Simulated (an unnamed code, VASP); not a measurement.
# One calculation of Ca4Au, two programs

INCAR

```
SYSTEM = Ca4Au
  PREC = Accurate
  ENCUT = 520
  EDIFF = 1E-7
  ISMEAR = 0
  SIGMA = 0.1
  LREAL = .False.
  LASPH = .True.
  NELM = 60
  ALGO = Fast
  ISIF = 2
  LWAVE = .False.
  LCHARG = .True.
  GGA = PE
  LELF = .True.
  LVHAR = .True.
  NBANDS = 34
```

The input KPOINTS:

```
regular mesh
0
Gamma
  4 4 4
  0 0 0
```

Contents of POSCAR:

```
Ca4Au
1.0
   -3.2158970300      3.2158970300      3.2158970300
    3.2158970300     -3.2158970300      3.2158970300
    3.2158970300      3.2158970300     -3.2158970300
Ca Au
4 1
Direct
    0.0000000000      0.6305807800      0.0000000000
    0.3694192200      0.3694192200      0.3694192200
    0.0000000000      0.0000000000      0.6305807800
    0.6305807800      0.0000000000      0.0000000000
    0.0000000000      0.0000000000      0.0000000000
```

Input for the unnamed code:

```yaml
crystal:
  lattice:
    - [-3.21589703, 3.21589703, 3.21589703]
    - [3.21589703, -3.21589703, 3.21589703]
    - [3.21589703, 3.21589703, -3.21589703]
  atoms:
    - { symbol: Ca, position: [0.0, 0.63058078, 0.0] }
    - { symbol: Ca, position: [0.36941922, 0.36941922, 0.36941922] }
    - { symbol: Ca, position: [0.0, 0.0, 0.63058078] }
    - { symbol: Ca, position: [0.63058078, 0.0, 0.0] }
    - { symbol: Au, position: [0.0, 0.0, 0.0] }
basis:
  ecutwfc: 420
kpoints:
  mp_grid: { grid: [4, 4, 4] }
hamiltonian:
  xc: pbe
scf:
  occupations: { method: gaussian, width: 0.1 }
  lower_state_search: "off"
output:
  forces: true
  stress: true
  eigenvalues: true
```

Change from the starting cell: species swapped into the GeF4 type (I-43m, No. 217).

Alike in both runs: task single point; functional PBE; k mesh 4 × 4 × 4; occupations gaussian, width 0.1 eV; no spin polarisation.

```csv
,VASP,unnamed code
version,VASP 6.6.1,unnamed code
potentials or method,"VASP PAW PBE potentials, release 64 (Ca_sv, Au)","scalar-relativistic, plane waves, PAW"
plane-wave cutoff (eV),520,420
valence electrons in the cell,51,59
```

The unnamed code gave:

* gap on the k mesh at the Fermi level (eV): none
* rms of the force components (eV/Å): 7.238

Q: What did VASP give for the same quantities?

A: gap on the k mesh at the Fermi level (eV): none; rms of the force components (eV/Å): 7.407.

Atom by atom the forces differ by 0.169 eV/Å (rms over components). A gap of «none» marks a metal or a gap that the smearing closes. VASP's potentials hold 51 valence electrons a cell and the unnamed code's 59, so a difference there can come from the potentials and not from the codes.

Neither program's run includes spin-orbit coupling.

Run times:

|  | unnamed code | VASP |
| --- | --- | --- |
| wall time | 2.8 s | not given |
| run on | 1 thread | 1 core |
| processor | Arm Neoverse V2 | Intel Xeon 8259CL |
| launch command | `dft run input.yaml --threads 1 --pin off --max-ram 2560MiB --backend cpu --events-out ev --progress --plain --runs-dir out` | `mpirun -np 1 vasp_std > vasp.out` |

Each run was timed once on a shared host, so it is rough. A time includes anything else that the run computed. The unnamed code was a development build.
